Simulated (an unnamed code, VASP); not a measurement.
## Os: VASP beside the unnamed code

File INCAR:

```
SYSTEM = Os
  PREC = Accurate
  ENCUT = 600
  EDIFF = 1E-6
  ISMEAR = 0
  SIGMA = 0.1
  LREAL = .False.
  LASPH = .True.
  NELM = 120
  ALGO = Normal
  ISIF = 2
  LWAVE = .False.
  LCHARG = .False.
  GGA = PE
  NBANDS = 15
  GGA_COMPAT = .False.
```

The input KPOINTS:

```
Automatic mesh
0
Gamma
  9 9 4
  0 0 0
```

Contents of POSCAR:

```
Os
1.0
    2.7400013676      0.0000000000      0.0000000000
   -1.3700006838      2.3729107908      0.0000000000
    0.0000000000      0.0000000000      4.3264621595
Os
2
Direct
    0.3333333333      0.6666666667      0.7500000000
    0.6666666667      0.3333333333      0.2500000000
```

Input for the unnamed code:

```yaml
crystal:
  lattice:
    - [2.7400013676, 0.0, 0.0]
    - [-1.3700006838, 2.3729107908, 0.0]
    - [0.0, 0.0, 4.3264621595]
  atoms:
    - { symbol: Os, position: [0.3333333333, 0.6666666667, 0.75] }
    - { symbol: Os, position: [0.6666666667, 0.3333333333, 0.25] }
basis:
  ecutwfc: 420
kpoints:
  mp_grid: { grid: [9, 9, 4] }
hamiltonian:
  xc: pbe
scf:
  occupations: { method: gaussian, width: 0.1 }
output:
  forces: true
  stress: true
  eigenvalues: true
```

Alike in both runs: task single point; functional PBE; k mesh 9 × 9 × 4; occupations gaussian, width 0.1 eV; no spin polarisation.

|  | VASP | unnamed code |
| --- | --- | --- |
| version | VASP 6.6.1 | unnamed code |
| potentials or method | VASP PAW PBE potentials, release 64 (Os) | scalar-relativistic, plane waves, PAW |
| plane-wave cutoff (eV) | 600 | 420 |
| valence electrons in the cell | 16 | 32 |

```tsv
	VASP	unnamed code	unnamed code less VASP
gap on the k mesh at the Fermi level (eV)	none	none	-
pressure (GPa)	6.2	6.1	-0.03
traceless stress, the component that is largest in VASP (GPa)	-0.05	0.04	+0.092
```

A gap of «none» marks a metal or a gap that the smearing closes. VASP's potentials hold 16 valence electrons a cell and the unnamed code's 32, so a difference there can come from the potentials and not from the codes.

The k mesh is coarse, so the values compare programs but aren't converged. Spin-orbit coupling is off throughout.

Time and hardware:

- unnamed code: 2.2 s of wall time on 4 threads of an Intel Xeon at 2.5 GHz (Skylake/Cascade Lake), started by `dft run input.yaml --threads 4 --pin off --max-ram 10240MiB --backend cpu --events-out ev --progress --plain --runs-dir out`.

Each time is that of a single run on a shared host, so it is rough. A run may also have computed things that aren't shown. The unnamed code was a development build.
